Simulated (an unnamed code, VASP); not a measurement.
## Two plane-wave programs on Pb2Se

```xyz
6
Lattice="6.6182 0.0000 0.0000 0.0000 6.6182 0.0000 0.0000 0.0000 4.2628" Properties=species:S:1:pos:R:3 pbc="T T T"
Pb    2.0252    2.0252    0.0000
Pb    1.2839    5.3343    2.1314
Pb    4.5930    4.5930    0.0000
Pb    5.3343    1.2839    2.1314
Se    0.0000    0.0000    0.0000
Se    3.3091    3.3091    2.1314
```

Alike in both runs: task relaxation of cell and atoms; functional PBE; k mesh 4 × 4 × 4; occupations gaussian, width 0.1 eV; no spin polarisation.

|  | VASP | unnamed code |
| --- | --- | --- |
| version | VASP 6.6.1 | unnamed code |
| potentials or method | VASP PAW PBE potentials, release 64 (Pb_d, Se), cutoff 600 eV | scalar-relativistic, plane waves, PAW |
| valence electrons in the cell | 68 | 88 |

|  | VASP | unnamed code | unnamed code less VASP |
| --- | --- | --- | --- |
| gap on the k mesh at the Fermi level, each at its own relaxed structure (eV) | none | none | - |
| relaxed volume (Å³/atom) | 36.43 | 36.29 | -0.144 |
| relaxed cell length with the largest relative difference (Å) | 7.382 | 7.367 | -0.0147 |

A gap of «none» marks a metal or a gap that the smearing closes. VASP's potentials hold 68 valence electrons a cell and the unnamed code's 88, so a difference there can come from the potentials and not from the codes.

The k mesh is coarse, so the values compare programs but aren't converged. Neither program's run includes spin-orbit coupling. Noted on VASP's run: the volume moved by over 15 %.

Time and hardware:

- unnamed code: 112 s of wall time on 1 thread of an Arm Neoverse V1, started by `dft run input.yaml --threads 1 --pin off --max-ram 2560MiB --backend cpu --events-out ev --progress --plain --runs-dir out`.

Each time is that of a single run on a shared host, so it is rough. The unnamed code's time covers its whole relaxation, of 7 steps. The unnamed code was a development build. These times show the scale of the cost.
